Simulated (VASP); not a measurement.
# WSe2 in VASP: a series of runs

The runs below take WSe2 through single point, with r2SCAN.

Everything below comes from runs of VASP 6.6.1. Logs are shortened: lines on timing, memory, paths and dates and some standing lists are left out, and cuts for length are marked.

## Step 1: The cell of the first run

The cell holds a slab with vacuum, 3 atoms: a = 3.318 Å, b = 3.318 Å, c = 16.658 Å, α = 90.00°, β = 90.00°, γ = 120.00°.

## Step 2: Single point, r2SCAN (atoms displaced along a vibrational mode)

The input, POSCAR:

```
WSe2
1.0
    3.3179375931      0.0000000000      0.0000000000
   -1.6589687966      2.8734182438      0.0000000000
    0.0000000000      0.0000000000     16.6581424200
W Se
1 2
Direct
   -0.0179394873     -0.0358789746      0.0000000000
    0.3542143868      0.7084287736      0.0997865200
    0.3542143868      0.7084287736      0.9002134800
```

The input, INCAR.step1:

```
SYSTEM = WSe2
  PREC = Accurate
  ENCUT = 520
  ISMEAR = 0
  SIGMA = 0.05
  LREAL = .FALSE.
  LASPH = .TRUE.
  NELM = 60
  NBANDS = 20
  GGA = PE
  ALGO = Normal
  EDIFF = 1E-4
  LWAVE = .TRUE.
  LCHARG = .FALSE.
```

The input, INCAR.step2:

```
SYSTEM = WSe2
  PREC = Accurate
  ENCUT = 520
  EDIFF = 1E-6
  ISMEAR = 0
  SIGMA = 0.05
  LREAL = .FALSE.
  LASPH = .TRUE.
  NELM = 60
  ALGO = Normal
  ISIF = 2
  LWAVE = .FALSE.
  LCHARG = .FALSE.
  METAGGA = R2SCAN
  LMIXTAU = .TRUE.
  NBANDS = 20
  ISTART = 1
```

The input, KPOINTS:

```
Automatic mesh
0
G
  12 12 2
  0 0 0
```

Potentials or basis: VASP PAW PBE potentials, release 64 (W_sv, Se).

Launch:

```
$ cat potpaw_PBE.64/W_sv/POTCAR potpaw_PBE.64/Se/POTCAR > POTCAR
$ cp INCAR.step1 INCAR
$ mpirun -np 1 vasp_std > vasp.out
$ cp INCAR.step2 INCAR
$ mpirun -np 1 vasp_std > vasp.out
```

OUTCAR:

```text
SYSTEM = WSe2
   PREC = Accurate
   ENCUT = 520
   EDIFF = 1E-6
   ISMEAR = 0
   LREAL = .FALSE.
   LASPH = .TRUE.
   NELM = 60
   ISIF = 2
   METAGGA = R2SCAN
   ISTART = 1

 ion  position               nearest neighbor table
   1  0.982  0.964  0.000-   2 2.46   3 2.46   2 2.46   3 2.46   2 2.71   3 2.71
   2  0.354  0.708  0.100-   1 2.46   1 2.46   1 2.71
   3  0.354  0.708  0.900-   1 2.46   1 2.46   1 2.71

  LATTYP: Found a hexagonal cell.
 ALAT       =     3.3179375931
 C/A-ratio  =     5.0206316281

  Lattice vectors:

 A1 = (   3.3179375931,   0.0000000000,   0.0000000000)
 A2 = (  -1.6589687966,   2.8734182438,   0.0000000000)
 A3 = (   0.0000000000,   0.0000000000,  16.6581424200)

Analysis of symmetry for initial positions (statically):
=====================================================================
 Subroutine PRICEL returns:
 Original cell was already a primitive cell.

 Routine SETGRP: Setting up the symmetry group for a
 hexagonal supercell.

 Subroutine GETGRP returns: Found  4 space group operations
 (whereof  4 operations were pure point group operations)
 out of a pool of 24 trial point group operations.

The static configuration has the point symmetry C_2v.

Analysis of symmetry for dynamics (positions and initial velocities):
=====================================================================
 Subroutine PRICEL returns:
 Original cell was already a primitive cell.

 Routine SETGRP: Setting up the symmetry group for a
 hexagonal supercell.

 Subroutine GETGRP returns: Found  4 space group operations
 (whereof  4 operations were pure point group operations)
 out of a pool of 24 trial point group operations.

The dynamic configuration has the point symmetry C_2v.

 Subroutine INISYM returns: Found  4 space group operations
 (whereof  4 operations are pure point group operations),
 and found     1 'primitive' translations

----------------------------------------------------------------------------------------

                                     Primitive cell

  volume of cell :     158.8158

  direct lattice vectors                    reciprocal lattice vectors
     3.317937593  0.000000000  0.000000000     0.301392046  0.174008779  0.000000000
    -1.658968797  2.873418244  0.000000000     0.000000000  0.348017558  0.000000000
     0.000000000  0.000000000 16.658142420     0.000000000  0.000000000  0.060030703

  length of vectors
     3.317937593  3.317937593 16.658142420     0.348017558  0.348017558  0.060030703

  position of ions in fractional coordinates (direct lattice)
     0.982060513  0.964121025  0.000000000
     0.354214387  0.708428774  0.099786520
     0.354214387  0.708428774  0.900213480

  ion indices of the primitive-cell ions
   primitive index   ion index
                 1           1
                 2           2
                 3           3

----------------------------------------------------------------------------------------

 KPOINTS: Automatic mesh

Automatic generation of k-mesh.
 Grid dimensions read from file:
 generate k-points for:   12   12    2

 Generating k-lattice:

  Cartesian coordinates                     Fractional coordinates (reciprocal lattice)
     0.025116004  0.014500732  0.000000000     0.083333333  0.000000000  0.000000000
     0.000000000  0.029001463  0.000000000     0.000000000  0.083333333  0.000000000
     0.000000000  0.000000000  0.030015351     0.000000000  0.000000000  0.500000000

  Length of vectors
     0.029001463  0.029001463  0.030015351

  Shift w.r.t. Gamma in fractional coordinates (k-lattice)
     0.000000000  0.000000000  0.000000000

 Subroutine IBZKPT returns following result:
 ===========================================

 Found     86 irreducible k-points:

 Following reciprocal coordinates:
            Coordinates               Weight
  0.000000  0.000000  0.000000      1.000000
  0.083333  0.000000  0.000000      4.000000
  0.000000  0.083333  0.000000      2.000000
  0.166667  0.000000  0.000000      4.000000
  0.000000  0.166667  0.000000      2.000000
  0.250000  0.000000  0.000000      4.000000
[... 16 lines left out ...]
 -0.083333  0.416667  0.000000      4.000000
 -0.416667  0.333333  0.000000      4.000000
 [... further k-points ...]
   k-points           NKPTS =     86   k-points in BZ     NKDIM =     86   number of bands    NBANDS=     20
   number of dos      NEDOS =    301   number of ions     NIONS =      3
   total plane-waves  NPLWV =  98784
   dimension x,y,z NGX =    28 NGY =   28 NGZ =  126
   dimension x,y,z NGXF=    56 NGYF=   56 NGZF=  252
   ions per type =               1   2
   NGX,Y,Z   is equivalent  to a cutoff of  14.03, 14.03, 12.57 a.u.
   NGXF,Y,Z  is equivalent  to a cutoff of  28.06, 28.06, 25.15 a.u.
 SYSTEM =  WSe2
   PREC   = accura    normal or accurate (medium, high low for compatibility)
   ISTART =      1    job   : 0-new  1-cont  2-samecut
   ICHARG =      0    charge: 1-file 2-atom 10-const
   ISPIN  =      1    spin polarized calculation?
   LNONCOLLINEAR =      F non collinear calculations
   LSORBIT =      F    spin-orbit coupling
   LASPH  =      T    aspherical Exc in radial PAW
   ENCUT  =  520.0 eV  38.22 Ry    6.18 a.u.   6.17  6.17 30.97*2*pi/ulx,y,z
   NELM   =     60;   NELMIN=  2; NELMDL=  0     # of ELM steps
   EDIFF  = 0.1E-05   stopping-criterion for ELM
   LREAL  =      F    real-space projection
   EDIFFG = 0.1E-04   stopping-criterion for IOM
   NSW    =      0    number of steps for IOM
   IBRION =     -1    ionic relax: 0-MD 1-quasi-New 2-CG
   NFREE  =      0    steps in history (QN), initial steepest desc. (CG)
   ISIF   =      2    stress and relaxation
   ISYM   =      2    0-nonsym 1-usesym 2-fastsym
   POTIM  = 0.5000    time-step for ionic-motion
   TEBEG  =    0.0;   TEEND  =   0.0 temperature during run
   PSTRESS=    0.0 pullay stress
   NELECT =      26.0000    total number of electrons
   NUPDOWN=      -1.0000    fix difference up-down
   EMIN   =  10.00;   EMAX   =-10.00  energy-range for DOS
   EFERMI =   0.00;   METHOD = LEGACY
   ISMEAR =     0;   SIGMA  =   0.05  broadening in eV -4-tet -1-fermi 0-gaus
   EFERMI_NEDOS =   21; number of points for ismear=-14 and -15
   IALGO  =     38    algorithm
   IMIX   =      4    mixing-type and parameters
     AMIX     =   0.40;   BMIX     =  1.00
     AMIX_MAG =   1.60;   BMIX_MAG =  1.00
  volume/ion in A,a.u.               =      52.94       357.25
  Fermi-wavevector in a.u.,A,eV,Ry     =   0.895574  1.692389 10.912587  0.802053
  Thomas-Fermi vector in A             =   2.017923
   LORBIT       =      0    0 simple, 1 ext, 2 COOP (PROOUT), +10 PAW based schemes
   METAGGA = R2SCAN    functional components
   LHFCALC =     F    Hartree Fock is set to
   AEXX    =    0.0000 exact exchange contribution
   IVDW    =     0    specifies the selected vdW correction
   LEPSILON=     F    determine dielectric tensor
   LRPA    =     F    only Hartree local field effects (RPA)
 non-spin polarized calculation
 Gauss-broadening in eV      SIGMA  =   0.05
  energy-cutoff  :      520.00
  volume of cell :      158.82
 maximum number of plane-waves:      4302
 NGX is ok and might be reduce to    28

 number of electron      25.9999999 magnetization

 Free energy of the ion-electron system (eV)
  ---------------------------------------------------
  ext. energy  EPLUGINS =         0.00000000
  ---------------------------------------------------
  free energy    TOTEN  =       -81.30483583 eV

  energy without entropy =      -81.30483583  energy(sigma->0) =      -81.30483583

 E-fermi :  -0.5798     XC(G=0):  -4.8278

 val. band max:       -0.9945390800   @ k =   0.3333   0.3333   0.0000
 cond. band min:       0.5851196578   @ k =   0.3333   0.3333   0.5000
 fundamental gap:      1.5796587378
 Fermi energy:        -0.5797702611

 k-point     1 :       0.0000    0.0000    0.0000
  band No.  band energies     occupation
      1     -77.0827      2.00000
      2     -40.6889      2.00000
      3     -40.5927      2.00000
      4     -40.5348      2.00000
      5     -16.4837      2.00000
      6     -15.1112      2.00000
[... 12 lines left out ...]
     19       4.5355      0.00000
     20       4.8620      0.00000

 k-point     2 :       0.0833    0.0000    0.0000
  band No.  band energies     occupation
      1     -77.0819      2.00000
      2     -40.6857      2.00000
      3     -40.6065      2.00000
      4     -40.5407      2.00000
      5     -16.3735      2.00000
      6     -15.0656      2.00000
[... 12 lines left out ...]
     19       4.6814      0.00000
     20       5.1498      0.00000

 k-point     3 :       0.0000    0.0833    0.0000
  band No.  band energies     occupation
      1     -77.0820      2.00000
      2     -40.6862      2.00000
      3     -40.5962      2.00000
      4     -40.5497      2.00000
      5     -16.3847      2.00000
      6     -15.0514      2.00000
[... 12 lines left out ...]
     19       4.6634      0.00000
     20       5.1331      0.00000

 k-point     4 :       0.1667    0.0000    0.0000
  band No.  band energies     occupation
      1     -77.0800      2.00000
      2     -40.6769      2.00000
      3     -40.6464      2.00000
      4     -40.5542      2.00000
      5     -16.0572      2.00000
      6     -14.9364      2.00000
[... 12 lines left out ...]
     19       5.0838      0.00000
     20       5.7139      0.00000

 k-point     5 :       0.0000    0.1667    0.0000
  band No.  band energies     occupation
      1     -77.0801      2.00000
      2     -40.6788      2.00000
      3     -40.6059      2.00000
      4     -40.5901      2.00000
      5     -16.1023      2.00000
      6     -14.8796      2.00000
[... 12 lines left out ...]
     19       5.0315      0.00000
     20       5.6473      0.00000
[... 353 lines left out ...]
      6     -14.6435      2.00000
[... 12 lines left out ...]
     19       6.2128      0.00000
     20       6.2376      0.00000

 k-point    22 :       0.3333    0.0833    0.0000
  band No.  band energies     occupation
      1     -77.0734      2.00000
      2     -40.7749      2.00000
      3     -40.6479      2.00000
      4     -40.6034      2.00000
      5     -14.7513      2.00000
      6     -14.3904      2.00000
[... 12 lines left out ...]
     19       6.2702      0.00000
     20       6.8746      0.00000

 k-point    23 :      -0.0833    0.4167    0.0000
  band No.  band energies     occupation
      1     -77.0737      2.00000
      2     -40.7201      2.00000
      3     -40.6530      2.00000
      4     -40.6459      2.00000
      5     -14.9342      2.00000
      6     -14.1802      2.00000
[... 12 lines left out ...]
     19       6.2486      0.00000
     20       6.6953      0.00000

 k-point    24 :      -0.4167    0.3333    0.0000
  band No.  band energies     occupation
      1     -77.0733      2.00000
      2     -40.7870      2.00000
      3     -40.6465      2.00000
      4     -40.5945      2.00000
      5     -14.7079      2.00000
      6     -14.4467      2.00000
[... 12 lines left out ...]
     19       6.3287      0.00000
     20       6.8118      0.00000

 [... further k-points ...]

------------------------ aborting loop because EDIFF is reached ----------------------------------------

  FORCE on cell =-STRESS in cart. coord.  units (eV):
  Direction    XX          YY          ZZ          XY          YZ          ZX
  --------------------------------------------------------------------------------------
  -------------------------------------------------------------------------------------
  Total        2.1527528     -1.0495334      1.6452798      0.0000000      0.0000000      0.0000000
  in kB       21.7175643    -10.5879824     16.5980370      0.0000000      0.0000000      0.0000000
  external PRESSURE =       9.2425396 kB  Pullay stress =       0.0000000 kB

 VOLUME and BASIS-vectors are now :
 -----------------------------------------------------------------------------
  energy-cutoff  :      520.00
  volume of cell :      158.82
      direct lattice vectors                 reciprocal lattice vectors
     3.317937593  0.000000000  0.000000000     0.301392046  0.174008779  0.000000000
    -1.658968797  2.873418244  0.000000000     0.000000000  0.348017558  0.000000000
     0.000000000  0.000000000 16.658142420     0.000000000  0.000000000  0.060030703

 POSITION                                       TOTAL-FORCE (eV/Angst)
 -----------------------------------------------------------------------------------
      1.65897      2.77032      0.00000        -0.000000      3.841627      0.000000
     -0.00000      2.03561      1.66226         0.000000     -1.920814      0.497773
     -0.00000      2.03561     14.99588         0.000000     -1.920814     -0.497773
 -----------------------------------------------------------------------------------
    total drift:                                0.000001      0.000059      0.000000

  FREE ENERGIE OF THE ION-ELECTRON SYSTEM (eV)
  ---------------------------------------------------
  free  energy   TOTEN  =       -81.3048358333 eV

  energy  without entropy=      -81.3048358333  energy(sigma->0) =      -81.30483583
```

It took 11 min on 1 thread of Intel Xeon 6975P-C (Granite Rapids), shared host; peak memory 0.52 GiB.

Results:

| Item | Value |
| --- | --- |
| Free energy | -81.3048 eV |
| Largest force | 3.842 eV/Å |
| Band gap on the k mesh | 1.58 eV |

Forces on the atoms (eV/Å):
```
W    0.000  3.842  0.000
Se   0.000 -1.921  0.498
Se   0.000 -1.921 -0.498
```

Levels at points of the mesh, in eV from the valence-band top:
```
           k point  band 9  band 10  band 11  band 12  band 13  band 14  band 15  band 16  band 17  band 18
(0.00, 0.00, 0.00)   -2.38    -2.37    -2.36    -0.38    -0.36     1.86     2.57     3.09     4.09     4.91
(0.50, 0.00, 0.00)   -4.36    -3.13    -2.40    -1.92    -0.42     2.28     2.83     3.27     4.81     5.22
(0.00, 0.50, 0.00)   -4.73    -3.71    -1.90    -1.28    -0.74     2.48     2.80     3.29     4.54     4.79
(0.00, 0.00, 0.50)   -2.38    -2.37    -2.36    -0.38    -0.36     1.86     2.57     3.09     4.09     5.08
(0.50, 0.00, 0.50)   -4.36    -3.13    -2.40    -1.92    -0.42     2.28     2.83     3.27     4.81     5.22
(0.00, 0.50, 0.50)   -4.73    -3.71    -1.90    -1.28    -0.74     2.48     2.80     3.29     4.54     4.79
```

Caveat: the cell differs from its parent crystal (atoms displaced along a vibrational mode); there is no dipole correction, which matters where the two faces differ; the PAW data sets were made with another functional, which shifts forces and pressure a little; spin-orbit coupling is left out, which moves the levels of the heavy elements.

## Step 3: Single point, r2SCAN (atoms displaced along a vibrational mode)

The input, POSCAR:

```
WSe2
1.0
    3.3179375931      0.0000000000      0.0000000000
   -1.6589687966      2.8734182438      0.0000000000
    0.0000000000      0.0000000000     16.6581424200
W Se
1 2
Direct
    0.0134546155      0.0269092310      0.0000000000
    0.3176725432      0.6353450865      0.0997865200
    0.3176725432      0.6353450865      0.9002134800
```

The input, INCAR.step1:

```
PREC = Accurate
ENCUT = 520
ISMEAR = 0
SIGMA = 0.05
LREAL = F
LASPH = T
NELM = 100
NBANDS = 20
GGA = PE
ALGO = Normal
EDIFF = 1E-4
LWAVE = T
LCHARG = F
```

The input, INCAR.step2:

```
PREC = Accurate
ENCUT = 520
EDIFF = 1E-7
ISMEAR = 0
SIGMA = 0.05
LREAL = F
LASPH = T
NELM = 100
ALGO = Normal
ISIF = 2
LWAVE = F
LCHARG = F
METAGGA = R2SCAN
LMIXTAU = T
NBANDS = 20
ISTART = 1
```

The input, KPOINTS:

```
regular mesh
0
Gamma
  12 12 2
```

Potentials or basis: VASP PAW PBE potentials, release 64 (W_sv, Se).

Launch:

```
$ cat potpaw_PBE.64/W_sv/POTCAR potpaw_PBE.64/Se/POTCAR > POTCAR
$ cp INCAR.step1 INCAR
$ mpirun -np 1 vasp_std > vasp.out
$ cp INCAR.step2 INCAR
$ mpirun -np 1 vasp_std > vasp.out
```

Wall time 12 min (1 thread of Intel Xeon 6975P-C (Granite Rapids), shared host); peak memory 0.52 GiB.

Results (log left out):

```yaml
Free_energy: -81.4804 eV
Largest_force: 3.249 eV/Å
Band_gap_on_the_k_mesh: 1.60 eV
```

Forces on the atoms (eV/Å):
```
W    0.000 -3.249  0.000
Se   0.000  1.625  0.332
Se   0.000  1.625 -0.332
```

Levels at points of the mesh, in eV from the valence-band top:
```tsv
k point	band 11	band 12	band 13	band 14	band 15	band 16
(0.00, 0.00, 0.00)	-1.87	-0.70	-0.34	2.17	2.66	3.53
(0.50, 0.00, 0.00)	-2.08	-1.62	-0.44	2.45	2.87	3.31
(0.00, 0.50, 0.00)	-2.60	-1.37	-1.06	2.34	2.83	4.44
(0.00, 0.00, 0.50)	-1.87	-0.70	-0.34	2.17	2.66	3.53
(0.50, 0.00, 0.50)	-2.08	-1.62	-0.44	2.45	2.87	3.31
(0.00, 0.50, 0.50)	-2.60	-1.37	-1.06	2.34	2.83	4.44
```

Caveat: the cell differs from its parent crystal (atoms displaced along a vibrational mode); there is no dipole correction, which matters where the two faces differ; the PAW data sets were made with another functional, which shifts forces and pressure a little; spin-orbit coupling is left out, which moves the levels of the heavy elements.
